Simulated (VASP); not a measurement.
# TiN in VASP: single point with LDA

Aim: the single point of TiN with LDA.

Program: VASP 6.6.1. These are calculated values, not measurements. Logs are shortened: lines on timing, memory, paths and dates and some standing lists are left out, and cuts for length are marked.

### Step 1. The cell of the first run

The cell holds a slab with vacuum, 8 atoms: a = 2.950 Å, b = 2.950 Å, c = 26.105 Å, α = 90.00°, β = 90.00°, γ = 90.00°.

### Step 2. Single point, LDA

Input file INCAR:

```
  PREC = Accurate
  ENCUT = 520
  EDIFF = 1E-6
  ISMEAR = 1
  SIGMA = 0.1
  LREAL = F
  LASPH = T
  NELM = 120
  ALGO = Normal
  ISIF = 2
  LWAVE = F
  LCHARG = F
  LDIPOL = T
  IDIPOL = 3
  DIPOL = 0.5 0.5 0.348
  NBANDS = 44
  GGA_COMPAT = F
  NELMDL = -8
```

Input file KPOINTS:

```
Automatic mesh
0
Gamma
  12 12 1
```

Input file POSCAR:

```
TiN
1.0
    2.9498908434      0.0000000000      0.0000000000
    0.0000000000      2.9498908434      0.0000000000
    0.0000000000      0.0000000000     26.1054408740
Ti N
4 4
Direct
    0.0000000000      0.0000000000      0.2298371450
    0.5000000000      0.5000000000      0.3084569349
    0.0000000000      0.0000000000      0.3871360938
    0.5000000000      0.5000000000      0.4656268188
    0.5000000000      0.5000000000      0.2298371450
    0.0000000000      0.0000000000      0.3063676992
    0.5000000000      0.5000000000      0.3885721833
    0.0000000000      0.0000000000      0.4669800964
```

Potentials or basis: VASP PAW LDA potentials, release 64 (Ti_sv, N).

Run with:

```
cat potpaw_LDA.64/Ti_sv/POTCAR potpaw_LDA.64/N/POTCAR > POTCAR
mpirun -np 1 vasp_std > vasp.out
```

OUTCAR:

```text
PREC = Accurate
   ENCUT = 520
   EDIFF = 1E-6
   ISMEAR = 1
   LREAL = F
   LASPH = T
   NELM = 120
   ISIF = 2
   NELMDL = -8

 ion  position               nearest neighbor table
   1  0.000  0.000  0.230-   6 2.00   5 2.09   5 2.09   5 2.09   5 2.09
   2  0.500  0.500  0.308-   5 2.05   6 2.09   6 2.09   6 2.09   6 2.09   7 2.09
   3  0.000  0.000  0.387-   8 2.08   7 2.09   7 2.09   7 2.09   7 2.09   6 2.11
   4  0.500  0.500  0.466-   7 2.01   8 2.09   8 2.09   8 2.09   8 2.09
   5  0.500  0.500  0.230-   2 2.05   1 2.09   1 2.09   1 2.09   1 2.09
   6  0.000  0.000  0.306-   1 2.00   2 2.09   2 2.09   2 2.09   2 2.09   3 2.11
   7  0.500  0.500  0.389-   4 2.01   3 2.09   3 2.09   3 2.09   3 2.09   2 2.09
   8  0.000  0.000  0.467-   3 2.08   4 2.09   4 2.09   4 2.09   4 2.09

  LATTYP: Found a simple tetragonal cell.
 ALAT       =     2.9498908434
 C/A-ratio  =     8.8496294473

  Lattice vectors:

 A1 = (   2.9498908434,   0.0000000000,   0.0000000000)
 A2 = (   0.0000000000,   2.9498908434,   0.0000000000)
 A3 = (   0.0000000000,   0.0000000000,  26.1054408740)

Analysis of symmetry for initial positions (statically):
=====================================================================
 Subroutine PRICEL returns:
 Original cell was already a primitive cell.

 Routine SETGRP: Setting up the symmetry group for a
 simple tetragonal supercell.

 Subroutine GETGRP returns: Found  8 space group operations
 (whereof  8 operations were pure point group operations)
 out of a pool of 16 trial point group operations.

The static configuration has the point symmetry C_4v.

Analysis of symmetry for dynamics (positions and initial velocities):
=====================================================================
 Subroutine PRICEL returns:
 Original cell was already a primitive cell.

 Routine SETGRP: Setting up the symmetry group for a
 simple tetragonal supercell.

 Subroutine GETGRP returns: Found  8 space group operations
 (whereof  8 operations were pure point group operations)
 out of a pool of 16 trial point group operations.

The dynamic configuration has the point symmetry C_4v.

 Subroutine INISYM returns: Found  8 space group operations
 (whereof  8 operations are pure point group operations),
 and found     1 'primitive' translations

----------------------------------------------------------------------------------------

                                     Primitive cell

  volume of cell :     227.1658

  direct lattice vectors                    reciprocal lattice vectors
     2.949890843  0.000000000  0.000000000     0.338995594  0.000000000  0.000000000
     0.000000000  2.949890843  0.000000000     0.000000000  0.338995594  0.000000000
     0.000000000  0.000000000 26.105440874     0.000000000  0.000000000  0.038306191

  length of vectors
     2.949890843  2.949890843 26.105440874     0.338995594  0.338995594  0.038306191

  position of ions in fractional coordinates (direct lattice)
     0.000000000  0.000000000  0.229837145
     0.500000000  0.500000000  0.308456935
     0.000000000  0.000000000  0.387136094
     0.500000000  0.500000000  0.465626819
     0.500000000  0.500000000  0.229837145
     0.000000000  0.000000000  0.306367699
     0.500000000  0.500000000  0.388572183
     0.000000000  0.000000000  0.466980096

  ion indices of the primitive-cell ions
   primitive index   ion index
                 1           1
                 2           2
                 3           3
                 4           4
                 5           5
                 6           6
                 7           7
                 8           8

----------------------------------------------------------------------------------------

 KPOINTS: Automatic mesh

Automatic generation of k-mesh.
 Grid dimensions read from file:
 generate k-points for:   12   12    1

 Generating k-lattice:

  Cartesian coordinates                     Fractional coordinates (reciprocal lattice)
     0.028249633  0.000000000  0.000000000     0.083333333  0.000000000  0.000000000
     0.000000000  0.028249633  0.000000000     0.000000000  0.083333333  0.000000000
     0.000000000  0.000000000  0.038306191     0.000000000  0.000000000  1.000000000

  Length of vectors
     0.028249633  0.028249633  0.038306191

  Shift w.r.t. Gamma in fractional coordinates (k-lattice)
     0.000000000  0.000000000  0.000000000

 Subroutine IBZKPT returns following result:
 ===========================================

 Found     28 irreducible k-points:

 Following reciprocal coordinates:
            Coordinates               Weight
  0.000000  0.000000  0.000000      1.000000
  0.083333  0.000000  0.000000      4.000000
  0.166667  0.000000  0.000000      4.000000
  0.250000  0.000000  0.000000      4.000000
  0.333333  0.000000  0.000000      4.000000
  0.416667  0.000000  0.000000      4.000000
[... 16 lines left out ...]
  0.333333  0.333333  0.000000      4.000000
  0.416667  0.333333  0.000000      8.000000
 [... further k-points ...]
   k-points           NKPTS =     28   k-points in BZ     NKDIM =     28   number of bands    NBANDS=     44
   number of dos      NEDOS =    301   number of ions     NIONS =      8
   total plane-waves  NPLWV = 112896
   dimension x,y,z NGX =    24 NGY =   24 NGZ =  196
   dimension x,y,z NGXF=    48 NGYF=   48 NGZF=  392
   ions per type =               4   4
   NGX,Y,Z   is equivalent  to a cutoff of  13.53, 13.53, 12.48 a.u.
   NGXF,Y,Z  is equivalent  to a cutoff of  27.05, 27.05, 24.96 a.u.
 SYSTEM =  unknown system
   PREC   = accura    normal or accurate (medium, high low for compatibility)
   ISTART =      0    job   : 0-new  1-cont  2-samecut
   ICHARG =      2    charge: 1-file 2-atom 10-const
   ISPIN  =      1    spin polarized calculation?
   LNONCOLLINEAR =      F non collinear calculations
   LSORBIT =      F    spin-orbit coupling
   LASPH  =      T    aspherical Exc in radial PAW
   ENCUT  =  520.0 eV  38.22 Ry    6.18 a.u.   5.48  5.48 48.54*2*pi/ulx,y,z
   NELM   =    120;   NELMIN=  2; NELMDL= -8     # of ELM steps
   EDIFF  = 0.1E-05   stopping-criterion for ELM
   LREAL  =      F    real-space projection
   EDIFFG = 0.1E-04   stopping-criterion for IOM
   NSW    =      0    number of steps for IOM
   IBRION =     -1    ionic relax: 0-MD 1-quasi-New 2-CG
   NFREE  =      0    steps in history (QN), initial steepest desc. (CG)
   ISIF   =      2    stress and relaxation
   ISYM   =      2    0-nonsym 1-usesym 2-fastsym
   POTIM  = 0.5000    time-step for ionic-motion
   TEBEG  =    0.0;   TEEND  =   0.0 temperature during run
   PSTRESS=    0.0 pullay stress
   NELECT =      68.0000    total number of electrons
   NUPDOWN=      -1.0000    fix difference up-down
   EMIN   =  10.00;   EMAX   =-10.00  energy-range for DOS
   EFERMI =   0.00;   METHOD = LEGACY
   ISMEAR =     1;   SIGMA  =   0.10  broadening in eV -4-tet -1-fermi 0-gaus
   EFERMI_NEDOS =   21; number of points for ismear=-14 and -15
   IALGO  =     38    algorithm
   IMIX   =      4    mixing-type and parameters
     AMIX     =   0.40;   BMIX     =  1.00
     AMIX_MAG =   1.60;   BMIX_MAG =  1.00
  volume/ion in A,a.u.               =      28.40       191.62
  Fermi-wavevector in a.u.,A,eV,Ry     =   1.095124  2.069485 16.317435  1.199298
  Thomas-Fermi vector in A             =   2.231442
   LORBIT       =      0    0 simple, 1 ext, 2 COOP (PROOUT), +10 PAW based schemes
   GGA     = CA    functional components
   LHFCALC =     F    Hartree Fock is set to
   AEXX    =    0.0000 exact exchange contribution
   IVDW    =     0    specifies the selected vdW correction
   LEPSILON=     F    determine dielectric tensor
   LRPA    =     F    only Hartree local field effects (RPA)
 non-spin polarized calculation
 Methfessel and Paxton  Order N= 1 SIGMA  =   0.10
  energy-cutoff  :      520.00
  volume of cell :      227.17
 maximum number of plane-waves:      6185
 NGX is ok and might be reduce to    24
   NGX = 11   NGY = 11   NGZ = 97

 dipolmoment           0.000000      0.000000     -0.013578 electrons x Angstroem

 number of electron      67.9999995 magnetization

 dipolmoment           0.000000      0.000000      0.001469 electrons x Angstroem

 Free energy of the ion-electron system (eV)
  ---------------------------------------------------
  ext. energy  EPLUGINS =         0.00000000
  ---------------------------------------------------
  free energy    TOTEN  =       -84.58753981 eV

  energy without entropy =      -84.58418896  energy(sigma->0) =      -84.58642286

 E-fermi :   1.8692     XC(G=0):  -5.1592

 val. band max:        1.8657071688   @ k =   0.1667   0.0000   0.0000
 cond. band min:       1.8758735165   @ k =   0.4167   0.4167   0.0000
 fundamental gap:      0.0101663477
 Fermi energy:         1.8692080086

 k-point     1 :       0.0000    0.0000    0.0000
  band No.  band energies     occupation
      1     -55.2242      2.00000
      2     -55.2156      2.00000
      3     -55.0364      2.00000
      4     -54.9478      2.00000
      5     -32.1466      2.00000
      6     -32.0891      2.00000
[... 36 lines left out ...]
     43       3.0917     -0.00000
     44       3.0917     -0.00000

 k-point     2 :       0.0833    0.0000    0.0000
  band No.  band energies     occupation
      1     -55.2206      2.00000
      2     -55.2122      2.00000
      3     -55.0328      2.00000
      4     -54.9469      2.00000
      5     -32.1389      2.00000
      6     -32.0920      2.00000
[... 36 lines left out ...]
     43       3.3066     -0.00000
     44       3.3876     -0.00000

 k-point     3 :       0.1667    0.0000    0.0000
  band No.  band energies     occupation
      1     -55.2108      2.00000
      2     -55.2029      2.00000
      3     -55.0227      2.00000
      4     -54.9449      2.00000
      5     -32.1222      2.00000
      6     -32.1009      2.00000
[... 976 lines left out ...]
     43       4.3368      0.00000
     44       4.4200      0.00000

 k-point    24 :       0.4167    0.3333    0.0000
  band No.  band energies     occupation
      1     -55.1436      2.00000
      2     -55.1363      2.00000
      3     -54.9372      2.00000
      4     -54.9225      2.00000
      5     -32.0858      2.00000
      6     -32.0739      2.00000
[... 36 lines left out ...]
     43       4.4712      0.00000
     44       4.5120      0.00000

 [... further k-points ...]

------------------------ aborting loop because EDIFF is reached ----------------------------------------

 vacuum level on the upper side and lower side of the slab       (xc-potential included)        -0.165        -0.195

  FORCE on cell =-STRESS in cart. coord.  units (eV):
  Direction    XX          YY          ZZ          XY          YZ          ZX
  --------------------------------------------------------------------------------------
  -------------------------------------------------------------------------------------
  Total       -3.9420556     -3.9420556     -0.3475529      0.0000000     -0.0000000      0.0000000
  in kB      -27.8029198    -27.8029198     -2.4512553      0.0000000     -0.0000000      0.0000000
  external PRESSURE =     -19.3523649 kB  Pullay stress =       0.0000000 kB

 VOLUME and BASIS-vectors are now :
 -----------------------------------------------------------------------------
  energy-cutoff  :      520.00
  volume of cell :      227.17
      direct lattice vectors                 reciprocal lattice vectors
     2.949890843  0.000000000  0.000000000     0.338995594  0.000000000  0.000000000
     0.000000000  2.949890843  0.000000000     0.000000000  0.338995594  0.000000000
     0.000000000  0.000000000 26.105440874     0.000000000  0.000000000  0.038306191

 POSITION                                       TOTAL-FORCE (eV/Angst)
 -----------------------------------------------------------------------------------
      0.00000      0.00000      6.00000         0.000000      0.000000      1.390053
      1.47495      1.47495      8.05240        -0.000000     -0.000000      0.124458
      0.00000      0.00000     10.10636         0.000000      0.000000     -0.052999
      1.47495      1.47495     12.15539        -0.000000     -0.000000     -1.305882
      1.47495      1.47495      6.00000         0.000000     -0.000000     -1.493821
      0.00000      0.00000      7.99786         0.000000     -0.000000     -0.003255
      1.47495      1.47495     10.14385         0.000000     -0.000000      0.279836
      0.00000      0.00000     12.19072         0.000000     -0.000000      1.061611
 -----------------------------------------------------------------------------------
    total drift:                                0.000000     -0.000000     -0.000252

  FREE ENERGIE OF THE ION-ELECTRON SYSTEM (eV)
  ---------------------------------------------------
  free  energy   TOTEN  =       -84.5875398144 eV

  energy  without entropy=      -84.5841889584  energy(sigma->0) =      -84.58642286

 vacuum level on the upper side and lower side of the slab         4.601         4.569
```

Wall time 19 min (1 thread of Intel Xeon 8259CL, shared host); peak memory 0.4 GiB.

Results:

- Free energy: -84.5875 eV
- Largest force: 1.494 eV/Å
- Band gap on the k mesh: zero (bands 34 and 35 overlap by 2.45 eV)

Forces in eV/Å, atoms in the order of the input:
```
Ti   0.000  0.000  1.390
Ti   0.000  0.000  0.124
Ti   0.000  0.000 -0.053
Ti   0.000  0.000 -1.306
N    0.000  0.000 -1.494
N    0.000  0.000 -0.003
N    0.000  0.000  0.280
N    0.000  0.000  1.062
```
